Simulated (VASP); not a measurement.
Set up this calculation in VASP 6.6.1, as the native input.

| Quantity | Value |
| --- | --- |
| Task | single point |
| Functional | PBE |
| Potentials or basis | VASP PAW PBE potentials, release 64 (In_d, Ga_d, P) |
| Cutoff | 500 eV |
| k mesh | 14 × 14 × 14 |
| Occupations | gaussian, width 0.1 eV |
| Spin | no spin polarisation |
| Dipole correction | no |
| Further INCAR settings | ALGO = Normal; EDIFF = 1e-06; NBANDS = 26 |

The structure of InGaP2 lies in POSCAR:

```
InGaP2
1.0
   -2.3522235429      2.8567351925      3.9673470355
    2.3522235429     -2.8567351925      3.9673470355
    2.3522235429      2.8567351925     -3.9673470355
In Ga P
1 1 2
Direct
    0.0000000000      0.5000000000      0.5000000000
    0.5000000000      0.5000000000      0.0000000000
    0.6350595486      0.1350595486      0.5000000000
    0.3649404514      0.8649404514      0.5000000000
```

The cell was built from a structure type or drawn by symmetry, and may not be a known phase.

One way to write it, as run:

INCAR

```
SYSTEM = InGaP2
ALGO = Normal
EDIFF = 1E-6
ENCUT = 500
GGA = PE
GGA_COMPAT = .FALSE.
ISIF = 2
ISMEAR = 0
LASPH = .TRUE.
LCHARG = .FALSE.
LREAL = .FALSE.
LWAVE = .FALSE.
NBANDS = 26
NELM = 120
PREC = Accurate
SIGMA = 0.1
```

KPOINTS

```
k-points
0
G
  14 14 14
  0 0 0
```

Potentials or basis: VASP PAW PBE potentials, release 64 (In_d, Ga_d, P).

Command:

```console
$ cat potpaw_PBE.64/In_d/POTCAR potpaw_PBE.64/Ga_d/POTCAR potpaw_PBE.64/P/POTCAR > POTCAR
$ mpirun -np 1 vasp_std > vasp.out
```

It gave:

The pressure is 0.0 GPa, the largest force is 0.048 eV/Å and the band gap on the k mesh is zero (bands 18 and 19 overlap by 1.39 eV).

Caveat: spin-orbit coupling is left out, which moves the levels of the heavy elements.

It took 26 min on 1 thread of Intel(R) Xeon(R) 6975P-C (Granite Rapids) (shared host), peak memory 1.1 GiB.
